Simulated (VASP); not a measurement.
# Al4Co (P4/nbm) in VASP: single point with PBE

Aim: the single point of Al4Co with PBE.

Program: VASP 6.6.1. These are calculated values, not measurements. Logs are shortened: lines on timing, memory, paths and dates and some standing lists are left out, and cuts for length are marked.

## (1) The cell of the first run

It takes space group P4/nbm (No. 125, tetragonal). The conventional cell has a = 5.578 Å, b = 5.578 Å, c = 5.171 Å, α = 90.00°, β = 90.00°, γ = 90.00°. Al (site symmetry m) has 2 Co at 2.42 Å and 11 Al at 2.72 to 3.37 Å within 3.4 Å. Co (site symmetry 422) has 8 Al at 2.42 Å within 3.2 Å.

## (2) Single point, PBE

Input file INCAR:

```
ALGO = Fast
EDIFF = 1E-7
ENCUT = 520
GGA = PE
ISIF = 2
ISMEAR = 0
LASPH = T
LCHARG = F
LREAL = F
LWAVE = F
NBANDS = 32
NELM = 80
PREC = Accurate
SIGMA = 0.1
```

Input file KPOINTS:

```
k-points
0
Gamma
  6 6 6
```

Input file POSCAR:

```
Al4Co
1.0
    5.5776680117      0.0000000000      0.0000000000
    0.0000000000      5.5776680117      0.0000000000
    0.0000000000      0.0000000000      5.1713018220
Al Co
8 2
Direct
    0.3104059262      0.8104059262      0.7459339430
    0.6895940738      0.1895940738      0.7459339430
    0.3104059262      0.1895940738      0.2540660570
    0.8104059262      0.3104059262      0.2540660570
    0.6895940738      0.8104059262      0.2540660570
    0.1895940738      0.6895940738      0.2540660570
    0.1895940738      0.3104059262      0.7459339430
    0.8104059262      0.6895940738      0.7459339430
    0.0000000000      0.0000000000      0.0000000000
    0.5000000000      0.5000000000      0.0000000000
```

Potentials or basis: VASP PAW PBE potentials, release 64 (Al, Co).

Command:

```
$ cat potpaw_PBE.64/Al/POTCAR potpaw_PBE.64/Co/POTCAR > POTCAR
$ mpirun -np 1 vasp_std > vasp.out
```

OUTCAR:

```text
EDIFF = 1E-7
   ENCUT = 520
   GGA = PE
   ISIF = 2
   ISMEAR = 0
   LASPH = T
   LREAL = F
   NELM = 80
   PREC = Accurate

 ion  position               nearest neighbor table
   1  0.310  0.810  0.746-   9 2.42  10 2.42   6 2.72   6 2.80   7 2.87   8 2.87   7 2.87   8 2.87
                             2 2.99   5 3.31   3 3.31
   2  0.690  0.190  0.746-   9 2.42  10 2.42   4 2.72   4 2.80   7 2.87   8 2.87   8 2.87   7 2.87
                             1 2.99   3 3.31   5 3.31
   3  0.310  0.190  0.254-   9 2.42  10 2.42   7 2.72   7 2.80   4 2.87   6 2.87   6 2.87   4 2.87
                             5 2.99   2 3.31   1 3.31
   4  0.810  0.310  0.254-   9 2.42  10 2.42   2 2.72   2 2.80   5 2.87   3 2.87   5 2.87   3 2.87
                             6 2.99   8 3.31   7 3.31
   5  0.690  0.810  0.254-   9 2.42  10 2.42   8 2.72   8 2.80   4 2.87   6 2.87   4 2.87   6 2.87
                             3 2.99   2 3.31   1 3.31
   6  0.190  0.690  0.254-   9 2.42  10 2.42   1 2.72   1 2.80   5 2.87   3 2.87   3 2.87   5 2.87
                             4 2.99   8 3.31   7 3.31
   7  0.190  0.310  0.746-   9 2.42  10 2.42   3 2.72   3 2.80   2 2.87   1 2.87   1 2.87   2 2.87
                             8 2.99   6 3.31   4 3.31
   8  0.810  0.690  0.746-   9 2.42  10 2.42   5 2.72   5 2.80   2 2.87   1 2.87   2 2.87   1 2.87
                             7 2.99   6 3.31   4 3.31
   9  0.000  0.000  0.000-   1 2.42   2 2.42   3 2.42   4 2.42   5 2.42   6 2.42   7 2.42   8 2.42

  10  0.500  0.500  0.000-   1 2.42   2 2.42   3 2.42   4 2.42   5 2.42   6 2.42   7 2.42   8 2.42

  LATTYP: Found a simple tetragonal cell.
 ALAT       =     5.5776680117
 C/A-ratio  =     0.9271440701

  Lattice vectors:

 A1 = (   5.5776680117,   0.0000000000,   0.0000000000)
 A2 = (   0.0000000000,   5.5776680117,   0.0000000000)
 A3 = (   0.0000000000,   0.0000000000,   5.1713018220)

Analysis of symmetry for initial positions (statically):
=====================================================================
 Subroutine PRICEL returns:
 Original cell was already a primitive cell.

 Routine SETGRP: Setting up the symmetry group for a
 simple tetragonal supercell.

 Subroutine GETGRP returns: Found 16 space group operations
 (whereof  8 operations were pure point group operations)
 out of a pool of 16 trial point group operations.

The static configuration has the point symmetry D_4 .
 The point group associated with its full space group is D_4h.

Analysis of symmetry for dynamics (positions and initial velocities):
=====================================================================
 Subroutine PRICEL returns:
 Original cell was already a primitive cell.

 Routine SETGRP: Setting up the symmetry group for a
 simple tetragonal supercell.

 Subroutine GETGRP returns: Found 16 space group operations
 (whereof  8 operations were pure point group operations)
 out of a pool of 16 trial point group operations.

The dynamic configuration has the point symmetry D_4 .
 The point group associated with its full space group is D_4h.

 Subroutine INISYM returns: Found 16 space group operations
 (whereof  8 operations are pure point group operations),
 and found     1 'primitive' translations

----------------------------------------------------------------------------------------

                                     Primitive cell

  volume of cell :     160.8812

  direct lattice vectors                    reciprocal lattice vectors
     5.577668012  0.000000000  0.000000000     0.179286397  0.000000000  0.000000000
     0.000000000  5.577668012  0.000000000     0.000000000  0.179286397  0.000000000
     0.000000000  0.000000000  5.171301822     0.000000000  0.000000000  0.193374905

  length of vectors
     5.577668012  5.577668012  5.171301822     0.179286397  0.179286397  0.193374905

  position of ions in fractional coordinates (direct lattice)
     0.310405926  0.810405926  0.745933943
     0.689594074  0.189594074  0.745933943
     0.310405926  0.189594074  0.254066057
     0.810405926  0.310405926  0.254066057
     0.689594074  0.810405926  0.254066057
     0.189594074  0.689594074  0.254066057
     0.189594074  0.310405926  0.745933943
     0.810405926  0.689594074  0.745933943
     0.000000000  0.000000000  0.000000000
     0.500000000  0.500000000  0.000000000

  ion indices of the primitive-cell ions
   primitive index   ion index
                 1           1
                 2           2
                 3           3
                 4           4
                 5           5
                 6           6
                 7           7
                 8           8
                 9           9
                10          10

----------------------------------------------------------------------------------------

 KPOINTS: k-points

Automatic generation of k-mesh.
 Grid dimensions read from file:
 generate k-points for:    6    6    6

 Generating k-lattice:

  Cartesian coordinates                     Fractional coordinates (reciprocal lattice)
     0.029881066  0.000000000  0.000000000     0.166666667  0.000000000  0.000000000
     0.000000000  0.029881066  0.000000000     0.000000000  0.166666667  0.000000000
     0.000000000  0.000000000  0.032229151     0.000000000  0.000000000  0.166666667

  Length of vectors
     0.029881066  0.029881066  0.032229151

  Shift w.r.t. Gamma in fractional coordinates (k-lattice)
     0.000000000  0.000000000  0.000000000

 Subroutine IBZKPT returns following result:
 ===========================================

 Found     40 irreducible k-points:

 Following reciprocal coordinates:
            Coordinates               Weight
  0.000000  0.000000  0.000000      1.000000
  0.166667  0.000000  0.000000      4.000000
  0.333333  0.000000  0.000000      4.000000
  0.500000  0.000000  0.000000      2.000000
  0.166667  0.166667  0.000000      4.000000
  0.333333  0.166667  0.000000      8.000000
[... 16 lines left out ...]
  0.333333  0.000000  0.333333      8.000000
  0.500000  0.000000  0.333333      4.000000
 [... further k-points ...]
   k-points           NKPTS =     40   k-points in BZ     NKDIM =     40   number of bands    NBANDS=     32
   number of dos      NEDOS =    301   number of ions     NIONS =     10
   total plane-waves  NPLWV =  70560
   dimension x,y,z NGX =    42 NGY =   42 NGZ =   40
   dimension x,y,z NGXF=    84 NGYF=   84 NGZF=   80
   ions per type =               8   2
   NGX,Y,Z   is equivalent  to a cutoff of  12.52, 12.52, 12.86 a.u.
   NGXF,Y,Z  is equivalent  to a cutoff of  25.04, 25.04, 25.72 a.u.
 SYSTEM =  unknown system
   PREC   = accura    normal or accurate (medium, high low for compatibility)
   ISTART =      0    job   : 0-new  1-cont  2-samecut
   ICHARG =      2    charge: 1-file 2-atom 10-const
   ISPIN  =      1    spin polarized calculation?
   LNONCOLLINEAR =      F non collinear calculations
   LSORBIT =      F    spin-orbit coupling
   LASPH  =      T    aspherical Exc in radial PAW
   ENCUT  =  520.0 eV  38.22 Ry    6.18 a.u.  10.37 10.37  9.62*2*pi/ulx,y,z
   NELM   =     80;   NELMIN=  2; NELMDL= -5     # of ELM steps
   EDIFF  = 0.1E-06   stopping-criterion for ELM
   LREAL  =      F    real-space projection
   EDIFFG = 0.1E-05   stopping-criterion for IOM
   NSW    =      0    number of steps for IOM
   IBRION =     -1    ionic relax: 0-MD 1-quasi-New 2-CG
   NFREE  =      0    steps in history (QN), initial steepest desc. (CG)
   ISIF   =      2    stress and relaxation
   ISYM   =      2    0-nonsym 1-usesym 2-fastsym
   POTIM  = 0.5000    time-step for ionic-motion
   TEBEG  =    0.0;   TEEND  =   0.0 temperature during run
   PSTRESS=    0.0 pullay stress
   NELECT =      42.0000    total number of electrons
   NUPDOWN=      -1.0000    fix difference up-down
   EMIN   =  10.00;   EMAX   =-10.00  energy-range for DOS
   EFERMI =   0.00;   METHOD = LEGACY
   ISMEAR =     0;   SIGMA  =   0.10  broadening in eV -4-tet -1-fermi 0-gaus
   EFERMI_NEDOS =   21; number of points for ismear=-14 and -15
   IALGO  =     68    algorithm
   IMIX   =      4    mixing-type and parameters
     AMIX     =   0.40;   BMIX     =  1.00
     AMIX_MAG =   1.60;   BMIX_MAG =  1.00
  volume/ion in A,a.u.               =      16.09       108.57
  Fermi-wavevector in a.u.,A,eV,Ry     =   1.046300  1.977220 14.894890  1.094744
  Thomas-Fermi vector in A             =   2.181132
   LORBIT       =      0    0 simple, 1 ext, 2 COOP (PROOUT), +10 PAW based schemes
   GGA     = PE    functional components
   LHFCALC =     F    Hartree Fock is set to
   AEXX    =    0.0000 exact exchange contribution
   IVDW    =     0    specifies the selected vdW correction
   LEPSILON=     F    determine dielectric tensor
   LRPA    =     F    only Hartree local field effects (RPA)
 non-spin polarized calculation
 RMM-DIIS sequential band-by-band and
 Gauss-broadening in eV      SIGMA  =   0.10
  energy-cutoff  :      520.00
  volume of cell :      160.88
 maximum number of plane-waves:      4380
 NGX is ok and might be reduce to    42
   NGX = 21   NGY = 21   NGZ = 19

 number of electron      41.9999992 magnetization

 Free energy of the ion-electron system (eV)
  ---------------------------------------------------
  ext. energy  EPLUGINS =         0.00000000
  ---------------------------------------------------
  free energy    TOTEN  =       -45.35271300 eV

  energy without entropy =      -45.32693037  energy(sigma->0) =      -45.33982169

 E-fermi :   7.4249     XC(G=0): -10.3757

 val. band max:        7.3992283716   @ k =   0.5000   0.1667   0.1667
 cond. band min:       7.4266354349   @ k =   0.5000   0.5000   0.0000
 fundamental gap:      0.0274070633
 Fermi energy:         7.4249383694

 k-point     1 :       0.0000    0.0000    0.0000
  band No.  band energies     occupation
      1      -2.7729      2.00000
      2       1.5447      2.00000
      3       1.5447      2.00000
      4       1.8102      2.00000
      5       2.4368      2.00000
      6       2.6040      2.00000
[... 829 lines left out ...]
     31      12.8935      0.00000
     32      12.9095      0.00000

 [... further k-points ...]

------------------------ aborting loop because EDIFF is reached ----------------------------------------

  FORCE on cell =-STRESS in cart. coord.  units (eV):
  Direction    XX          YY          ZZ          XY          YZ          ZX
  --------------------------------------------------------------------------------------
  -------------------------------------------------------------------------------------
  Total       -0.1074003     -0.1074003      0.0028922      0.0000000     -0.0000000      0.0000000
  in kB       -1.0695743     -1.0695743      0.0288024      0.0000000     -0.0000000      0.0000000
  external PRESSURE =      -0.7034488 kB  Pullay stress =       0.0000000 kB

 VOLUME and BASIS-vectors are now :
 -----------------------------------------------------------------------------
  energy-cutoff  :      520.00
  volume of cell :      160.88
      direct lattice vectors                 reciprocal lattice vectors
     5.577668012  0.000000000  0.000000000     0.179286397  0.000000000  0.000000000
     0.000000000  5.577668012  0.000000000     0.000000000  0.179286397  0.000000000
     0.000000000  0.000000000  5.171301822     0.000000000  0.000000000  0.193374905

 POSITION                                       TOTAL-FORCE (eV/Angst)
 -----------------------------------------------------------------------------------
      1.73134      4.52018      3.85745         0.002101      0.002101     -0.003348
      3.84633      1.05749      3.85745        -0.002101     -0.002101     -0.003348
      1.73134      1.05749      1.31385         0.002101     -0.002101      0.003348
      4.52018      1.73134      1.31385         0.002101      0.002101      0.003348
      3.84633      4.52018      1.31385        -0.002101      0.002101      0.003348
      1.05749      3.84633      1.31385        -0.002101     -0.002101      0.003348
      1.05749      1.73134      3.85745        -0.002101      0.002101     -0.003348
      4.52018      3.84633      3.85745         0.002101     -0.002101     -0.003348
      0.00000      0.00000      0.00000         0.000000     -0.000000     -0.000000
      2.78883      2.78883      0.00000        -0.000000      0.000000      0.000000
 -----------------------------------------------------------------------------------
    total drift:                                0.000000     -0.000000     -0.000000

  FREE ENERGIE OF THE ION-ELECTRON SYSTEM (eV)
  ---------------------------------------------------
  free  energy   TOTEN  =       -45.3527130036 eV

  energy  without entropy=      -45.3269303718  energy(sigma->0) =      -45.33982169
```

It took 3 min on 1 thread of AMD EPYC 7R13 (Zen 3), shared host; peak memory 0.31 GiB.

What came out:

| Item | Value |
| --- | --- |
| Free energy | -45.3527 eV |
| Pressure | -0.1 GPa |
| Largest force | 0.004 eV/Å |
| Band gap on the k mesh | zero (bands 21 and 22 overlap by 2.98 eV) |

Forces in eV/Å, atoms in the order of the input:
```
Al   0.002  0.002 -0.003
Al  -0.002 -0.002 -0.003
Al   0.002 -0.002  0.003
Al   0.002  0.002  0.003
Al  -0.002  0.002  0.003
Al  -0.002 -0.002  0.003
Al  -0.002  0.002 -0.003
Al   0.002 -0.002 -0.003
Co   0.000  0.000  0.000
Co   0.000  0.000  0.000
```

Caveat: the run has no spin polarisation.
